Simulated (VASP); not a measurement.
Runs of VASP 6.6.1 on KF. It takes space group Pm-3m (No. 221, cubic). The conventional cell has a = 3.179 Å, b = 3.179 Å, c = 3.179 Å, α = 90.00°, β = 90.00°, γ = 90.00°. Within 3.6 Å of K (site symmetry m-3m) lie 8 F at 2.75 Å and 6 K at 3.18 Å. Within 3.6 Å of F (site symmetry m-3m) lie 8 K at 2.75 Å and 6 F at 3.18 Å. 

```tsv
task	level	potentials or basis	k mesh	cutoff (eV)	GW scheme	GW iterations	cutoff of the response function	frequency points	empty bands	gap on the mesh (eV)	pressure (GPa)
single point	r2SCAN	VASP PAW PBE potentials, release 64 (K_sv, F)	4 × 4 × 4	660	-	-	-	-	-	7.73	0.0
single point	PBE	VASP PAW PBE potentials, release 64 (K_sv, F)	4 × 4 × 4	600	-	-	-	-	-	6.80	3.0
single point	PBEsol	VASP PAW PBE potentials, release 64 (K_sv, F)	4 × 4 × 4	600	-	-	-	-	-	(a)	0.0
single point	PBE	VASP PAW PBE potentials, release 64 (K_sv, F)	8 × 8 × 8	600	-	-	-	-	-	6.80	3.0
```

Alike in all rows: no spin polarisation; cell a = 3.179 Å, 2 atoms; smearing gaussian 0.01 eV.

Q: Fill in the values left out.

A: (a) 6.62.

Caveats: some runs use coarse meshes; the PAW data sets were made with another functional, which shifts forces and pressure a little (some runs).

A k mesh can miss the band edges.

Wall times with 2 atoms in the input: PBEsol single point, 17 s; PBE single point (2 runs), 17 to 39 s each; r2SCAN single point, 68 s. They ran on one MPI rank of AMD EPYC 7R13. Launch command: `mpirun -np 1 vasp_std > vasp.out`. The times give a sense of scale, and aren't a controlled comparison. The hosts were shared with other jobs, which can slow a run.
